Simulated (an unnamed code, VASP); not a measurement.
One calculation of InGaP2, two programs

Contents of INCAR:

```
PREC = Accurate
ENCUT = 520
EDIFF = 1E-6
ISMEAR = 0
SIGMA = 0.01
LREAL = F
LASPH = T
NELM = 60
ALGO = Normal
ISIF = 2
LWAVE = F
LCHARG = F
GGA = PS
NBANDS = 46
```

The input KPOINTS:

```
Automatic mesh
0
Gamma
  6 6 6
```

Contents of POSCAR:

```
InGaP2
1.0
    5.6469145864      0.0000000000      0.0000000000
    0.0000000000     -5.6884039672      0.0000000000
    0.0000000000      0.0000000000     -5.6469145864
Ga In P
2 2 4
Direct
    0.0000000000      1.0000000000      1.0000000000
    0.5000000000      1.0000000000      0.5000000000
    0.5000000000      0.5000000000      1.0000000000
    0.0000000000      0.5000000000      0.5000000000
    0.2500000000      0.2287641703      0.2500000000
    0.7500000000      0.7712358297      0.2500000000
    0.7500000000      0.2287641703      0.7500000000
    0.2500000000      0.7712358297      0.7500000000
```

Input for the unnamed code:

```yaml
crystal:
  lattice:
    - [5.6469145864, 0.0, 0.0]
    - [0.0, -5.6884039672, 0.0]
    - [0.0, 0.0, -5.6469145864]
  atoms:
    - { symbol: Ga, position: [0.0, 1.0, 1.0] }
    - { symbol: In, position: [0.5, 0.5, 1.0] }
    - { symbol: Ga, position: [0.5, 1.0, 0.5] }
    - { symbol: In, position: [0.0, 0.5, 0.5] }
    - { symbol: P, position: [0.25, 0.2287641703, 0.25] }
    - { symbol: P, position: [0.75, 0.7712358297, 0.25] }
    - { symbol: P, position: [0.75, 0.2287641703, 0.75] }
    - { symbol: P, position: [0.25, 0.7712358297, 0.75] }
basis:
  ecutwfc: 420
kpoints:
  mp_grid: { grid: [6, 6, 6] }
  band_path: { path: [VBM, CBM], npoints: 2 }
hamiltonian:
  xc: pbesol
scf:
  occupations: { method: gaussian, width: 0.01 }
output:
  forces: true
  stress: true
  eigenvalues: true
checkpoint:
  read: start.run
  write: ck
  compress: false
  write_wavefunctions: false
  write_every: 100000
```

Alike in both runs: task single point; functional PBEsol; k mesh 6 × 6 × 6; occupations gaussian, width 0.01 eV; no spin polarisation.

|  | VASP | unnamed code |
| --- | --- | --- |
| version | VASP 6.6.1 | unnamed code |
| potentials or method | VASP PAW PBE potentials, release 64 (Ga_d, In_d, P), cutoff 520 eV | scalar-relativistic, plane waves, PAW |
| valence electrons in the cell | 72 | 72 |

```csv
,VASP,unnamed code,unnamed code less VASP
gap on the k mesh at the Fermi level (eV),0.90,0.89,-0.002
least direct gap on the mesh (eV),0.90,0.89,-0.002
pressure (GPa),-0.1,-0.1,+0.02
rms of the force components (eV/Å),0.002,0.004,+0.0017
```

VASP's potentials were made for PBE, not for PBEsol.

Time and hardware:

- unnamed code: 121 s of wall time on 1 thread of an Arm Neoverse V1, started by `dft run input.yaml --threads 1 --pin off --max-ram 2560MiB --backend cpu --events-out ev --progress --plain --runs-dir out`.

Each run was timed once on a host shared with other jobs, which can slow it. A run may also have computed things that aren't shown. The unnamed code was a development build. These times show the scale of the cost.
